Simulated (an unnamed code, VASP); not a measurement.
## Two plane-wave programs on Be2CdSe3

```xyz
12
Lattice="5.8382 -3.3685 0.0000 5.8382 3.3685 0.0000 0.0000 0.0000 6.3074" Properties=species:S:1:pos:R:3 pbc="T T T"
Be    3.8212   -1.0812    3.1140
Be    3.8212    1.0812    6.2677
Be    7.8552    1.0812    6.2677
Be    7.8552   -1.0812    3.1140
Cd    5.8382   -2.1726    6.2822
Cd    5.8382    2.1726    3.1285
Se    8.0446   -0.9866    0.8536
Se    3.6318   -0.9866    0.8536
Se    5.8382    1.9522    0.4790
Se    3.6318    0.9866    4.0073
Se    8.0446    0.9866    4.0073
Se    5.8382   -1.9522    3.6327
```

Alike in both runs: task relaxation of cell and atoms; functional PBE; k mesh 6 × 6 × 4; occupations gaussian, width 0.02 eV; no spin polarisation.

|  | VASP | unnamed code |
| --- | --- | --- |
| version | VASP 6.6.1 | unnamed code |
| potentials or method | VASP PAW PBE potentials, release 64 (Be, Cd, Se) | scalar-relativistic, plane waves, PAW |
| plane-wave cutoff (eV) | 600 | 420 |
| valence electrons in the cell | 68 | 144 |

|  | VASP | unnamed code | unnamed code less VASP |
| --- | --- | --- | --- |
| gap on the k mesh at the Fermi level, each at its own relaxed structure (eV) | 2.34 | 2.35 | +0.012 |
| relaxed volume (Å³/atom) | 20.73 | 20.66 | -0.063 |
| relaxed length of the cell vector where the two differ most in proportion (Å) | 6.333 | 6.324 | -0.0080 |

VASP's potentials hold 68 valence electrons a cell and the unnamed code's 144, so a difference there can come from the potentials and not from the codes.

Cost of the runs:

- unnamed code: 8.3 min of wall time on 1 thread of an Arm Neoverse V1, started by `dft run input.yaml --threads 1 --pin off --max-ram 2560MiB --backend cpu --events-out ev --progress --plain --runs-dir out`.

Each run was timed once on a shared host, so it is rough. The unnamed code's time covers its whole relaxation, of 5 steps. The unnamed code was a development build.
